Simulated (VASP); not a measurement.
A run of VASP 6.6.1 is set up as follows.

The input INCAR:

```
SYSTEM = SiGe
PREC = Accurate
ENCUT = 410
EDIFF = 1E-6
ISMEAR = 0
SIGMA = 0.1
LREAL = .False.
LASPH = .True.
NELM = 120
ALGO = Normal
ISIF = 2
LWAVE = .False.
LCHARG = .False.
LDIPOL = .True.
IDIPOL = 3
DIPOL = 0.5 0.5 0.500
GGA = PE
NBANDS = 16
GGA_COMPAT = .False.
NELMDL = -8
```

File KPOINTS:

```
regular mesh
0
Gamma
  12 12 1
  0 0 0
```

Contents of POSCAR:

```
SiGe
1.0
    3.9470000000      0.0000000000      0.0000000000
   -1.9735000000      3.4182022688      0.0000000000
    0.0000000000      0.0000000000     28.0000000000
Si Ge
1 1
Direct
    0.3333333333      0.6666666667      0.5178571429
    0.6666666667      0.3333333333      0.4821428571
```

Potentials or basis: VASP PAW PBE potentials, release 64 (Si, Ge_d).

Run with:

```bash
$ cat potpaw_PBE.64/Si/POTCAR potpaw_PBE.64/Ge_d/POTCAR > POTCAR
$ mpirun -np 1 vasp_std > vasp.out
```

Q: What does it give for the largest force?

A: 1.662 eV/Å.

Q: What does it give for the band gap on the k mesh?

A: Zero (bands 9 and 10 overlap by 0.52 eV).

Forces on the atoms (eV/Å):
```
Si   0.000  0.000 -1.662
Ge   0.000  0.000  1.662
```

Run time: the PBE single point behind this (2 atoms in its input) took 2.3 min of wall time on one MPI rank of Intel Xeon 8481C. The host was shared, so the time is rough.
